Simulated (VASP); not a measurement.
# HfO2 (Pca2_1) in VASP: vibrations by perturbation theory with LDA

Aim: the vibrations by perturbation theory of HfO2 with LDA.

Everything below comes from runs of VASP 6.6.1. Logs are shortened: lines on timing, memory, paths and dates and some standing lists are left out, and cuts for length are marked.

### 1 The cell of the first run

Symmetry: Pca2_1, No. 29, orthorhombic system. The conventional cell has a = 5.182 Å, b = 4.976 Å, c = 4.997 Å, α = 90.00°, β = 90.00°, γ = 90.00°. Within 2.7 Å of Hf (site symmetry 1) lie 7 O at 2.02 to 2.21 Å. O (site symmetry 1) has 3 Hf at 2.02 to 2.12 Å and 7 O at 2.50 to 2.79 Å within 2.8 Å. O (site symmetry 1) has 4 Hf at 2.10 to 2.21 Å and 7 O at 2.50 to 2.79 Å within 2.8 Å.

### 2 Vibrations by perturbation theory, LDA

The input, INCAR:

```
ALGO = Normal
EDIFF = 1E-8
ENCUT = 520
GGA = CA
IBRION = 8
ISIF = 2
ISMEAR = 0
KPAR = 8
LASPH = T
LCHARG = F
LEPSILON = T
LREAL = F
LWAVE = F
NELM = 80
NSW = 1
PREC = Accurate
SIGMA = 0.01
```

The input, KPOINTS:

```
k-points
0
Gamma
  6 6 6
```

The input, POSCAR:

```
HfO2
1.0
    5.1820630656      0.0000000000      0.0000000000
    0.0000000000      4.9762309437      0.0000000000
    0.0000000000      0.0000000000      4.9967247642
Hf O
4 8
Direct
    0.0329041131      0.2680354650      0.2431844193
    0.4670958869      0.2680354650      0.7431844193
    0.5329041131      0.7319645350      0.2431844193
    0.9670958869      0.7319645350      0.7431844193
    0.3689718583      0.0730683928      0.3788655616
    0.1310281417      0.0730683928      0.8788655616
    0.7354742373      0.4585339154      0.4909500191
    0.7645257627      0.4585339154      0.9909500191
    0.2645257627      0.5414660846      0.9909500191
    0.2354742373      0.5414660846      0.4909500191
    0.8689718583      0.9269316072      0.3788655616
    0.6310281417      0.9269316072      0.8788655616
```

Potentials or basis: VASP PAW LDA potentials, release 64 (Hf_pv, O).

Started as:

```
cat potpaw_LDA.64/Hf_pv/POTCAR potpaw_LDA.64/O/POTCAR > POTCAR
mpirun -np 8 vasp_std > vasp.out
```

OUTCAR:

```text
EDIFF = 1E-8
   ENCUT = 520
   GGA = CA
   IBRION = 8
   ISIF = 2
   ISMEAR = 0
   LASPH = T
   LEPSILON = T
   LREAL = F
   NELM = 80
   NSW = 1
   PREC = Accurate

 ion  position               nearest neighbor table
   1  0.033  0.268  0.243-  11 2.02   8 2.10   5 2.11  10 2.12   6 2.12   7 2.19   9 2.21   2 3.36
                             2 3.36   4 3.42   4 3.42   3 3.47   3 3.47   4 3.67   4 3.67   3 3.72
   2  0.467  0.268  0.743-  12 2.02   7 2.10   6 2.11   9 2.12   5 2.12   8 2.19  10 2.21   1 3.36
                             1 3.36   3 3.42   3 3.42   4 3.47   4 3.47   3 3.67   3 3.67   4 3.72
   3  0.533  0.732  0.243-   5 2.02   9 2.10  11 2.11   7 2.12  12 2.12  10 2.19   8 2.21   4 3.36
                             4 3.36   2 3.42   2 3.42   1 3.47   1 3.47   2 3.67   2 3.67   1 3.72
   4  0.967  0.732  0.743-   6 2.02  10 2.10  12 2.11   8 2.12  11 2.12   9 2.19   7 2.21   3 3.36
                             3 3.36   1 3.42   1 3.42   2 3.47   2 3.47   1 3.67   1 3.67   2 3.72
   5  0.369  0.073  0.379-   3 2.02   1 2.11   2 2.12
   6  0.131  0.073  0.879-   4 2.02   2 2.11   1 2.12
   7  0.735  0.459  0.491-   2 2.10   3 2.12   1 2.19   4 2.21
   8  0.765  0.459  0.991-   1 2.10   4 2.12   2 2.19   3 2.21
   9  0.265  0.541  0.991-   3 2.10   2 2.12   4 2.19   1 2.21
  10  0.235  0.541  0.491-   4 2.10   1 2.12   3 2.19   2 2.21
  11  0.869  0.927  0.379-   1 2.02   3 2.11   4 2.12
  12  0.631  0.927  0.879-   2 2.02   4 2.11   3 2.12

  LATTYP: Found a simple orthorhombic cell.
[... 1734 lines left out ...]
  5X     1.932149   -1.261191    0.270238    2.402617   -0.357190    0.764691    1.480114   -2.508257   -1.117743   -1.065234   -0.445715    0.169648  -13.204114    5.788153   -0.912834    0.294933    0.194840    0.191155    1.487955    0.546585    0.292061    1.907117   -1.033621    0.782256   -0.731118    0.009821    0.229594   -0.426885   -1.485019   -0.458816    5.300889    0.919314    0.016232    0.621577   -0.367718   -0.226483
  5Y    -0.614286    1.621896    0.021776   -0.550859    1.442038    0.931019   -2.510158    4.861602    2.005930    0.343223   -0.616732    0.245291    5.790054  -16.695082   -4.826873   -0.193786   -0.532068    0.189967    0.476236    1.675897   -0.178317   -1.088902    1.950122    0.477252    0.064583    1.290406    0.122458   -0.429061    5.978812    0.767843   -0.919555   -0.532381   -0.224509   -0.367491   -0.444509    0.468163
  5Z     0.918166   -0.232243    1.123750   -0.027438    0.634340    1.510934   -0.966990    2.305019    1.788877    0.436503    0.074321   -0.220616   -0.913756   -4.824544  -10.197383   -0.191616    0.190535    3.694344    0.414481    0.764278   -0.991106    0.730102    0.428979    1.198563   -0.198456    0.195910    1.021496   -0.444333    0.700896   -0.524071    0.016525    0.226412   -0.570864    0.226813   -0.463903    2.166076
  6X     2.402617    0.357190   -0.764691    1.932149    1.261191   -0.270238   -1.065234    0.445715   -0.169648    1.480114    2.508257    1.117743    0.294933   -0.194840   -0.191155  -13.204114   -5.788153    0.912834    1.907117    1.033621   -0.782256    1.487955   -0.546585   -0.292061   -0.426885    1.485019    0.458816   -0.731118   -0.009821   -0.229594    0.621577    0.367718    0.226483    5.300889   -0.919314   -0.016232
  6Y     0.550859    1.442038    0.931019    0.614286    1.621896    0.021776   -0.343223   -0.616732    0.245291    2.510158    4.861602    2.005930    0.193786   -0.532068    0.189967   -5.790054  -16.695082   -4.826873    1.088902    1.950122    0.477252   -0.476236    1.675897   -0.178317    0.429061    5.978812    0.767843   -0.064583    1.290406    0.122458    0.367491   -0.444509    0.468163    0.919555   -0.532381   -0.224509
[... 5 lines left out ...]
  8Y    -0.897825    1.048589   -1.210705    0.505456    0.551069    0.047657   -0.136207    0.373801    0.393995    1.468200    2.019613   -1.609609   -1.031913    1.950968    0.429440   -0.544223    1.677840    0.762392    0.154454   -1.338005   -0.047088    1.652640  -12.143874    2.438221    0.398807   -0.717723   -0.053529   -0.073782   -0.694788   -0.255328   -0.010168    1.290936   -0.195002   -1.485438    5.981573   -0.700445
  8Z     1.483193   -1.005003    3.216625    0.742218    0.406747    0.289667   -0.376470   -0.068913    1.900601   -1.057947   -1.444839    2.112140    0.784364    0.474579    1.199740   -0.289314   -0.177493   -0.992502   -0.311152   -0.049442    8.418904   -1.520354    2.439536  -16.211992    0.019312    0.054393   -1.135746   -0.160904    0.256994    0.704715    0.229051   -0.119711    1.022507    0.458004   -0.766847   -0.524658
  9X     1.155537   -0.642551   -0.275862    2.895010   -1.643314   -1.298597    1.730958    1.134496    2.115829    0.775455    0.117912   -0.067693   -0.727967    0.063947   -0.198560   -0.422015    0.426122    0.441969    0.678047    0.076301    0.161827    6.469538    0.397307    0.018294  -14.363190   -1.651680   -1.517836   -1.589667    0.158691    0.305262    1.909760    1.087741    0.730267    1.488533    0.475029   -0.414901
  9Y     0.136207    0.373801   -0.393995   -1.468200    2.019613    1.609609    0.897825    1.048589    1.210705   -0.505456    0.551069   -0.047657    0.010168    1.290936    0.195002    1.485438    5.981573    0.700445    0.073782   -0.694788    0.255328   -0.398807   -0.717723    0.053529   -1.652640  -12.143874   -2.438221   -0.154454   -1.338005    0.047088    1.031913    1.950968   -0.429440    0.544223    1.677840   -0.762392
  9Z    -0.376470    0.068913    1.900601   -1.057947    1.444839    2.112140    1.483193    1.005003    3.216625    0.742218   -0.406747    0.289667    0.229051    0.119711    1.022507    0.458004    0.766847   -0.524658   -0.160904   -0.256994    0.704715    0.019312   -0.054393   -1.135746   -1.520354   -2.439536  -16.211992   -0.311152    0.049442    8.418904    0.784364   -0.474579    1.199740   -0.289314    0.177493   -0.992502
 10X     2.895010    1.643314    1.298597    1.155537    0.642551    0.275862    0.775455   -0.117912    0.067693    1.730958   -1.134496   -2.115829   -0.422015   -0.426122   -0.441969   -0.727967   -0.063947    0.198560    6.469538   -0.397307   -0.018294    0.678047   -0.076301   -0.161827   -1.589667   -0.158691   -0.305262  -14.363190    1.651680    1.517836    1.488533   -0.475029    0.414901    1.909760   -1.087741   -0.730267
 10Y     1.468200    2.019613    1.609609   -0.136207    0.373801   -0.393995    0.505456    0.551069   -0.047657   -0.897825    1.048589    1.210705   -1.485438    5.981573    0.700445   -0.010168    1.290936    0.195002    0.398807   -0.717723    0.053529   -0.073782   -0.694788    0.255328    0.154454   -1.338005    0.047088    1.652640  -12.143874   -2.438221   -0.544223    1.677840   -0.762392   -1.031913    1.950968   -0.429440
 10Z     1.057947    1.444839    2.112140    0.376470    0.068913    1.900601   -0.742218   -0.406747    0.289667   -1.483193    1.005003    3.216625   -0.458004    0.766847   -0.524658   -0.229051    0.119711    1.022507   -0.019312   -0.054393   -1.135746    0.160904   -0.256994    0.704715    0.311152    0.049442    8.418904    1.520354   -2.439536  -16.211992    0.289314    0.177493   -0.992502   -0.784364   -0.474579    1.199740
 11X     1.480114    2.508257   -1.117743   -1.065234    0.445715    0.169648    1.932149    1.261191    0.270238    2.402617    0.357190    0.764691    5.300889   -0.919314    0.016232    0.621577    0.367718   -0.226483   -0.426885    1.485019   -0.458816   -0.731118   -0.009821    0.229594    1.907117    1.033621    0.782256    1.487955   -0.546585    0.292061  -13.204114   -5.788153   -0.912834    0.294933   -0.194840    0.191155
 11Y     2.510158    4.861602   -2.005930   -0.343223   -0.616732   -0.245291    0.614286    1.621896   -0.021776    0.550859    1.442038   -0.931019    0.919555   -0.532381    0.224509    0.367491   -0.444509   -0.468163    0.429061    5.978812   -0.767843   -0.064583    1.290406   -0.122458    1.088902    1.950122   -0.477252   -0.476236    1.675897    0.178317   -5.790054  -16.695082    4.826873    0.193786   -0.532068   -0.189967
 11Z    -0.966990   -2.305019    1.788877    0.436503   -0.074321   -0.220616    0.918166    0.232243    1.123750   -0.027438   -0.634340    1.510934    0.016525   -0.226412   -0.570864    0.226813    0.463903    2.166076   -0.444333   -0.700896   -0.524071   -0.198456   -0.195910    1.021496    0.730102   -0.428979    1.198563    0.414481   -0.764278   -0.991106   -0.913756    4.824544  -10.197383   -0.191616   -0.190535    3.694344
 12X    -1.065234   -0.445715   -0.169648    1.480114   -2.508257    1.117743    2.402617   -0.357190   -0.764691    1.932149   -1.261191   -0.270238    0.621577   -0.367718    0.226483    5.300889    0.919314   -0.016232   -0.731118    0.009821   -0.229594   -0.426885   -1.485019    0.458816    1.487955    0.546585   -0.292061    1.907117   -1.033621   -0.782256    0.294933    0.194840   -0.191155  -13.204114    5.788153    0.912834
 12Y     0.343223   -0.616732   -0.245291   -2.510158    4.861602   -2.005930   -0.550859    1.442038   -0.931019   -0.614286    1.621896   -0.021776   -0.367491   -0.444509   -0.468163   -0.919555   -0.532381    0.224509    0.064583    1.290406   -0.122458   -0.429061    5.978812   -0.767843    0.476236    1.675897    0.178317   -1.088902    1.950122   -0.477252   -0.193786   -0.532068   -0.189967    5.790054  -16.695082    4.826873
 12Z    -0.436503   -0.074321   -0.220616    0.966990   -2.305019    1.788877    0.027438   -0.634340    1.510934   -0.918166    0.232243    1.123750   -0.226813    0.463903    2.166076   -0.016525   -0.226412   -0.570864    0.198456   -0.195910    1.021496    0.444333   -0.700896   -0.524071   -0.414481   -0.764278   -0.991106   -0.730102   -0.428979    1.198563    0.191616   -0.190535    3.694344    0.913756    4.824544  -10.197383

 Eigenvectors and eigenvalues of the dynamical matrix
   1 f  =   22.240467 THz   139.740974 2PiTHz  741.862117 cm-1    91.979138 meV
   2 f  =   20.911646 THz   131.391745 2PiTHz  697.537418 cm-1    86.483579 meV
   3 f  =   20.626959 THz   129.603008 2PiTHz  688.041301 cm-1    85.306211 meV
   4 f  =   19.897138 THz   125.017408 2PiTHz  663.697099 cm-1    82.287916 meV
   5 f  =   19.269346 THz   121.072870 2PiTHz  642.756187 cm-1    79.691575 meV
   6 f  =   18.177350 THz   114.211659 2PiTHz  606.331133 cm-1    75.175446 meV
[... 25 lines left out ...]
  32 f  =    3.865859 THz    24.289909 2PiTHz  128.951178 cm-1    15.987901 meV
  33 f  =    3.776329 THz    23.727374 2PiTHz  125.964774 cm-1    15.617635 meV
  34 f/i=    0.005717 THz     0.035920 2PiTHz    0.190691 cm-1     0.023643 meV
  35 f/i=    0.006124 THz     0.038479 2PiTHz    0.204280 cm-1     0.025327 meV
  36 f/i=    0.006173 THz     0.038784 2PiTHz    0.205900 cm-1     0.025528 meV

 MACROSCOPIC STATIC DIELECTRIC TENSOR IONIC CONTRIBUTION
 ------------------------------------------------------
          13.996703    -0.000000    -0.000000
          -0.000000    17.981135     0.000000
          -0.000000     0.000000    15.982579
 ------------------------------------------------------

 ELASTIC MODULI CONTR FROM IONIC RELAXATION (kBar)
 Direction    XX          YY          ZZ          XY          YZ          ZX
 --------------------------------------------------------------------------------
 XX        -476.1044   -165.3636   -256.4289      0.0000     -0.0000     -0.0000
 YY        -165.3636   -780.2237   -312.6036     -0.0000      0.0000     -0.0000
 ZZ        -256.4289   -312.6036   -497.1344      0.0000      0.0000     -0.0000
 XY           0.0000     -0.0000      0.0000   -294.4884      0.0000     -0.0000
 YZ          -0.0000      0.0000      0.0000      0.0000   -322.8194      0.0000
 ZX          -0.0000     -0.0000     -0.0000     -0.0000      0.0000   -180.9302
 --------------------------------------------------------------------------------

 PIEZOELECTRIC TENSOR IONIC CONTR  for field in x, y, z        (C/m^2)
          XX          YY          ZZ          XY          YZ          ZX
  --------------------------------------------------------------------------------
  x     0.00000     0.00000     0.00000     0.00000    -0.00000     0.10482
  y    -0.00000    -0.00000    -0.00000    -0.00000     0.90192    -0.00000
  z    -0.87326    -0.94128    -2.00865     0.00000    -0.00000    -0.00000
```

It took 34 min on 8 MPI ranks of Intel Xeon 6975P-C (Granite Rapids), shared host; peak memory 1.6 GiB.

Results:

| Quantity | Value |
| --- | --- |
| Electronic dielectric tensor (diagonal) | 5.02, 5.26, 5.01 |
| Born charges (mean of the diagonal) | Hf +5.21; O -2.64, -2.57 (each value once) e |
| Highest phonon frequency at Γ, LO-TO splitting left out | 742 cm⁻¹ |

Phonon frequencies in cm⁻¹ (negative: imaginary):
| q point | frequencies |
| --- | --- |
| (0.000, 0.000, 0.000) | 0 0 0 126 129 131 143 146 154 167 240 241 247 258 277 311 334 338 340 345 389 392 400 412 469 486 489 528 559 587 606 643 664 688 698 742 |

Electronic dielectric tensor:
```
5.02 0.00 0.00
0.00 5.26 0.00
0.00 0.00 5.01
```

Born effective charge tensors (e):
atom 1, Hf
```
 5.18 -0.01 -0.04
-0.37  5.48 -0.13
 0.04 -0.22  4.98
```
atom 2, Hf
```
 5.18  0.01  0.04
 0.37  5.48 -0.13
-0.04 -0.22  4.98
```
atom 3, Hf
```
 5.18  0.01 -0.04
 0.37  5.48  0.13
 0.04  0.22  4.98
```
atom 4, Hf
```
 5.18 -0.01  0.04
-0.37  5.48  0.13
-0.04  0.22  4.98
```
atom 5, O
```
-2.50  0.96 -0.31
 0.76 -2.95 -0.69
-0.32 -0.63 -2.47
```
atom 6, O
```
-2.50 -0.96  0.31
-0.76 -2.95 -0.69
 0.32 -0.63 -2.47
```
atom 7, O
```
-2.68 -0.13  0.26
-0.07 -2.52  0.17
 0.30  0.12 -2.50
```
atom 8, O
```
-2.68  0.13 -0.26
 0.07 -2.52  0.17
-0.30  0.12 -2.50
```
atom 9, O
```
-2.68 -0.13 -0.26
-0.07 -2.52 -0.17
-0.30 -0.12 -2.50
```
atom 10, O
```
-2.68  0.13  0.26
 0.07 -2.52 -0.17
 0.30 -0.12 -2.50
```
atom 11, O
```
-2.50 -0.96 -0.31
-0.76 -2.95  0.69
-0.32  0.63 -2.47
```
atom 12, O
```
-2.50  0.96  0.31
 0.76 -2.95  0.69
 0.32  0.63 -2.47
```

Caveat: the cell stands under pressure or tension, which shifts response properties; spin-orbit coupling is left out, which moves the levels of the heavy elements.
